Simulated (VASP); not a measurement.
# Ni (Fm-3m) in VASP: single point with r2SCAN

Aim: the single point of Ni with r2SCAN.

Everything below comes from runs of VASP 6.6.1. Logs are shortened: lines on timing, memory, paths and dates and some standing lists are left out, and cuts for length are marked.

## (1) The cell of the first run

Symmetry: Fm-3m, No. 225, cubic system. The conventional cell has a = 3.499 Å, b = 3.499 Å, c = 3.499 Å, α = 90.00°, β = 90.00°, γ = 90.00°. Ni (site symmetry m-3m) has 12 Ni at 2.47 Å within 3.3 Å.

## (2) Single point, r2SCAN, collinear spin, ferromagnetic start

Input file POSCAR:

```
Ni
1.0
   -1.7495000000     -3.4990000000     -1.7495000000
   -1.7495000000      0.0000000000     -1.7495000000
    1.7495000000      0.0000000000     -1.7495000000
Ni
2
Direct
    0.0000000000      0.0000000000      0.0000000000
    0.5000000000      0.0000000000      0.5000000000
```

Input file INCAR.step1:

```
PREC = Accurate
ENCUT = 520
ISMEAR = -1
SIGMA = 0.05
LREAL = False
LASPH = True
NELM = 150
ISPIN = 2
MAGMOM = 2 2
LMAXMIX = 4
NBANDS = 21
ISYM = 0
GGA = PE
ALGO = Normal
EDIFF = 1E-4
LWAVE = True
LCHARG = False
```

Input file INCAR.step2:

```
PREC = Accurate
ENCUT = 520
EDIFF = 1E-7
ISMEAR = -1
SIGMA = 0.05
LREAL = False
LASPH = True
NELM = 150
ALGO = Normal
ISIF = 2
LWAVE = False
LCHARG = False
ISPIN = 2
MAGMOM = 2 2
LORBIT = 11
LMAXMIX = 4
METAGGA = R2SCAN
LMIXTAU = True
NBANDS = 21
ISYM = 0
ISTART = 1
```

Input file KPOINTS:

```
regular mesh
0
Gamma
  8 13 11
```

Potentials or basis: VASP PAW PBE potentials, release 64 (Ni).

The run is started by

```console
cat potpaw_PBE.64/Ni/POTCAR > POTCAR
cp INCAR.step1 INCAR
mpirun -np 1 vasp_std > vasp.out
cp INCAR.step2 INCAR
mpirun -np 1 vasp_std > vasp.out
```

OUTCAR:

```text
PREC = Accurate
   ENCUT = 520
   EDIFF = 1E-7
   ISMEAR = -1
   LREAL = False
   LASPH = True
   NELM = 150
   ISIF = 2
   ISPIN = 2
   LORBIT = 11
   METAGGA = R2SCAN
   ISYM = 0
   ISTART = 1

 ion  position               nearest neighbor table
   1  0.000  0.000  0.000-   2 2.47   2 2.47   2 2.47   2 2.47   2 2.47   2 2.47   2 2.47   2 2.47

   2  0.500  0.000  0.500-   1 2.47   1 2.47   1 2.47   1 2.47   1 2.47   1 2.47   1 2.47   1 2.47

IMPORTANT INFORMATION: All symmetrisations will be switched off!
NOSYMM: (Re-)initialisation of all symmetry stuff for point group C_1.

----------------------------------------------------------------------------------------

                                     Primitive cell

  volume of cell :      21.4191

  direct lattice vectors                    reciprocal lattice vectors
    -1.749500000 -3.499000000 -1.749500000     0.000000000 -0.285795942  0.000000000
    -1.749500000  0.000000000 -1.749500000    -0.285795942  0.285795942 -0.285795942
     1.749500000  0.000000000 -1.749500000     0.285795942  0.000000000 -0.285795942

  length of vectors
     4.285382305  2.474166627  2.474166627     0.285795942  0.495013092  0.404176497

  position of ions in fractional coordinates (direct lattice)
     0.000000000  0.000000000  0.000000000
     0.500000000  0.000000000  0.500000000

  ion indices of the primitive-cell ions
   primitive index   ion index
                 1           1
                 2           2

----------------------------------------------------------------------------------------

 KPOINTS: regular mesh

Automatic generation of k-mesh.
 Grid dimensions read from file:
 generate k-points for:    8   13   11

 Generating k-lattice:

  Cartesian coordinates                     Fractional coordinates (reciprocal lattice)
     0.000000000 -0.035724493  0.000000000     0.125000000  0.000000000  0.000000000
    -0.021984303  0.021984303 -0.021984303     0.000000000  0.076923077  0.000000000
     0.025981449  0.000000000 -0.025981449     0.000000000  0.000000000  0.090909091

  Length of vectors
     0.035724493  0.038077930  0.036743318

  Shift w.r.t. Gamma in fractional coordinates (k-lattice)
     0.000000000  0.000000000  0.000000000

 -----------------------------------------------------------------------------
|                                                                             |
|           W    W    AA    RRRRR   N    N  II  N    N   GGGG   !!!           |
|           W    W   A  A   R    R  NN   N  II  NN   N  G    G  !!!           |
|           W    W  A    A  R    R  N N  N  II  N N  N  G       !!!           |
|           W WW W  AAAAAA  RRRRR   N  N N  II  N  N N  G  GGG   !            |
|           WW  WW  A    A  R   R   N   NN  II  N   NN  G    G                |
|           W    W  A    A  R    R  N    N  II  N    N   GGGG   !!!           |
|                                                                             |
|     Your reciprocal lattice and k-lattice belong to different lattice       |
|     classes:                                                                |
|                                                                             |
|        The reciprocal lattice is simple tetragonal,                         |
|        whereas your k-lattice is simple monoclinic.                         |
|                                                                             |
|     Results are often still useful ...                                      |
|                                                                             |
 -----------------------------------------------------------------------------

 WARNING: IBZKPT: internal override: KBLOWUP is changed to .FALSE.
      ... skipping the blow-up phase ...

 Subroutine IBZKPT returns following result:
 ===========================================

 Found    573 irreducible k-points:

 Following reciprocal coordinates:
            Coordinates               Weight
  0.000000  0.000000  0.000000      1.000000
  0.125000  0.000000  0.000000      2.000000
  0.250000  0.000000  0.000000      2.000000
  0.375000  0.000000  0.000000      2.000000
  0.500000  0.000000  0.000000      1.000000
  0.000000  0.076923  0.000000      2.000000
[... 16 lines left out ...]
  0.125000  0.230769  0.000000      2.000000
  0.250000  0.230769  0.000000      2.000000
 [... further k-points ...]
   k-points           NKPTS =    573   k-points in BZ     NKDIM =    573   number of bands    NBANDS=     21
   number of dos      NEDOS =    301   number of ions     NIONS =      2
   total plane-waves  NPLWV =  10368
   dimension x,y,z NGX =    32 NGY =   18 NGZ =   18
   dimension x,y,z NGXF=    64 NGYF=   36 NGZF=   36
   ions per type =               2
   NGX,Y,Z   is equivalent  to a cutoff of  12.41, 12.09, 12.09 a.u.
   NGXF,Y,Z  is equivalent  to a cutoff of  24.83, 24.19, 24.19 a.u.
 SYSTEM =  unknown system
   PREC   = accura    normal or accurate (medium, high low for compatibility)
   ISTART =      1    job   : 0-new  1-cont  2-samecut
   ICHARG =      0    charge: 1-file 2-atom 10-const
   ISPIN  =      2    spin polarized calculation?
   LNONCOLLINEAR =      F non collinear calculations
   LSORBIT =      F    spin-orbit coupling
   LASPH  =      T    aspherical Exc in radial PAW
   ENCUT  =  520.0 eV  38.22 Ry    6.18 a.u.   7.97  4.60  4.60*2*pi/ulx,y,z
   NELM   =    150;   NELMIN=  2; NELMDL=  0     # of ELM steps
   EDIFF  = 0.1E-06   stopping-criterion for ELM
   LREAL  =      F    real-space projection
   EDIFFG = 0.1E-05   stopping-criterion for IOM
   NSW    =      0    number of steps for IOM
   IBRION =     -1    ionic relax: 0-MD 1-quasi-New 2-CG
   NFREE  =      0    steps in history (QN), initial steepest desc. (CG)
   ISIF   =      2    stress and relaxation
   ISYM   =      0    0-nonsym 1-usesym 2-fastsym
   POTIM  = 0.5000    time-step for ionic-motion
   TEBEG  =    0.0;   TEEND  =   0.0 temperature during run
   PSTRESS=    0.0 pullay stress
   NELECT =      20.0000    total number of electrons
   NUPDOWN=      -1.0000    fix difference up-down
   EMIN   =  10.00;   EMAX   =-10.00  energy-range for DOS
   EFERMI =   0.00;   METHOD = LEGACY
   ISMEAR =    -1;   SIGMA  =   0.05  broadening in eV -4-tet -1-fermi 0-gaus
   EFERMI_NEDOS =   21; number of points for ismear=-14 and -15
   IALGO  =     38    algorithm
   IMIX   =      4    mixing-type and parameters
     AMIX     =   0.40;   BMIX     =  1.00
     AMIX_MAG =   1.60;   BMIX_MAG =  1.00
  volume/ion in A,a.u.               =      10.71        72.27
  Fermi-wavevector in a.u.,A,eV,Ry     =   1.600114  3.023777 34.835872  2.560364
  Thomas-Fermi vector in A             =   2.697301
   LORBIT       =     11    0 simple, 1 ext, 2 COOP (PROOUT), +10 PAW based schemes
   METAGGA = R2SCAN    functional components
   LHFCALC =     F    Hartree Fock is set to
   AEXX    =    0.0000 exact exchange contribution
   IVDW    =     0    specifies the selected vdW correction
   LEPSILON=     F    determine dielectric tensor
   LRPA    =     F    only Hartree local field effects (RPA)
 spin polarized calculation
  energy-cutoff  :      520.00
  volume of cell :       21.42
 maximum number of plane-waves:       606
   NGX = 15   NGY =  9   NGZ =  9

 number of electron      20.0000017 magnetization       1.4239666

 Free energy of the ion-electron system (eV)
  ---------------------------------------------------
  ext. energy  EPLUGINS =         0.00000000
  ---------------------------------------------------
  free energy    TOTEN  =       -23.88972212 eV

  energy without entropy =      -23.86723760  energy(sigma->0) =      -23.87847986

 E-fermi :   9.5479     XC(G=0): -14.4930

 val. band max:        9.5477782966   @ k =  -0.2500   0.0769   0.0000
 cond. band min:       9.5499915301   @ k =   0.5000   0.0000   0.2727
 fundamental gap:      0.0022132336
 Fermi energy:         9.5479496041

 spin component 1

 k-point     1 :       0.0000    0.0000    0.0000
  band No.  band energies     occupation
      1       0.0255      1.00000
      2       4.3966      1.00000
      3       4.7603      1.00000
      4       6.5675      1.00000
      5       6.5732      1.00000
      6       6.5755      1.00000
[... 13 lines left out ...]
     20      38.5015      0.00000
     21      38.5024      0.00000

 k-point     2 :       0.1250    0.0000    0.0000
  band No.  band energies     occupation
      1       0.2389      1.00000
      2       4.4159      1.00000
      3       4.8242      1.00000
      4       6.4967      1.00000
      5       6.6282      1.00000
      6       6.6341      1.00000
[... 520 lines left out ...]
 k-point    24 :       0.2500    0.2308    0.0000
  band No.  band energies     occupation
      1       1.4303      1.00000
      2       4.9920      1.00000
      3       5.2371      1.00000
      4       6.2392      1.00000
      5       6.8259      1.00000
      6       6.8537      1.00000
[... 13 lines left out ...]
     20      39.7906      0.00000
     21      40.1109      0.00000

 [... further k-points ...]

 spin component 2

 k-point     1 :       0.0000    0.0000    0.0000
  band No.  band energies     occupation
      1      -0.2297      1.00000
      2       4.8011      1.00000
      3       5.7823      1.00000
      4       7.8817      1.00000
      5       7.8852      1.00000
      6       7.8910      1.00000
[... 13 lines left out ...]
     20      38.6057      0.00000
     21      38.6070      0.00000

 k-point     2 :       0.1250    0.0000    0.0000
  band No.  band energies     occupation
      1      -0.0145      1.00000
      2       4.7919      1.00000
      3       5.8555      1.00000
      4       7.7993      1.00000
      5       7.9475      1.00000
      6       7.9478      1.00000
[... 520 lines left out ...]
 k-point    24 :       0.2500    0.2308    0.0000
  band No.  band energies     occupation
      1       1.1950      1.00000
      2       5.5040      1.00000
      3       6.1485      1.00000
      4       7.4686      1.00000
      5       8.0180      1.00000
      6       8.1172      1.00000
[... 13 lines left out ...]
     20      39.9265      0.00000
     21      40.1881      0.00000

 [... further k-points ...]
[... 5 lines left out ...]
  --------------------------------------------------------------------------------------
  -------------------------------------------------------------------------------------
  Total       -0.4912456     -0.4509398     -0.4912285     -0.0011194     -0.0011184     -0.0457405
  in kB      -36.7457772    -33.7308551    -36.7444965     -0.0837332     -0.0836561     -3.4214452
  external PRESSURE =     -35.7403763 kB  Pullay stress =       0.0000000 kB

 VOLUME and BASIS-vectors are now :
 -----------------------------------------------------------------------------
  energy-cutoff  :      520.00
  volume of cell :       21.42
      direct lattice vectors                 reciprocal lattice vectors
    -1.749500000 -3.499000000 -1.749500000     0.000000000 -0.285795942  0.000000000
    -1.749500000  0.000000000 -1.749500000    -0.285795942  0.285795942 -0.285795942
     1.749500000  0.000000000 -1.749500000     0.285795942  0.000000000 -0.285795942

 POSITION                                       TOTAL-FORCE (eV/Angst)
 -----------------------------------------------------------------------------------
      0.00000      0.00000      0.00000        -0.000000     -0.000000      0.000000
      0.00000     -1.74950     -1.74950         0.000000      0.000000     -0.000000
 -----------------------------------------------------------------------------------
    total drift:                               -0.000000     -0.000000     -0.000000

  FREE ENERGIE OF THE ION-ELECTRON SYSTEM (eV)
  ---------------------------------------------------
  free  energy   TOTEN  =       -23.8897221153 eV

  energy  without entropy=      -23.8672375998  energy(sigma->0) =      -23.87847986

 total charge

# of ion       s       p       d       tot
------------------------------------------
    1        0.520   0.533   8.321   9.374
    2        0.520   0.533   8.321   9.374
--------------------------------------------------
tot          1.041   1.066  16.641  18.748

 magnetization (x)

# of ion       s       p       d       tot
------------------------------------------
    1       -0.011  -0.043   0.787   0.733
    2       -0.011  -0.043   0.787   0.733
--------------------------------------------------
tot         -0.021  -0.086   1.573   1.466
```

It took 37 min on 1 thread of Oxide Virtual Turin-like, shared host; peak memory 0.4 GiB.

Results:

| Quantity | Value |
| --- | --- |
| Free energy | -23.8897 eV |
| Pressure | -3.6 GPa |
| Net moment | 1.42 μB per cell |
| Site moments | Ni +0.73 μB |
| Valence electrons inside the program's atomic spheres | Ni 9.37 |

Stress tensor (GPa, compression positive):
```
-3.67 -0.01 -0.34
-0.01 -3.37 -0.01
-0.34 -0.01 -3.67
```

Caveat: the cell stands under tension; the PAW data sets were made with another functional, which shifts forces and pressure a little.
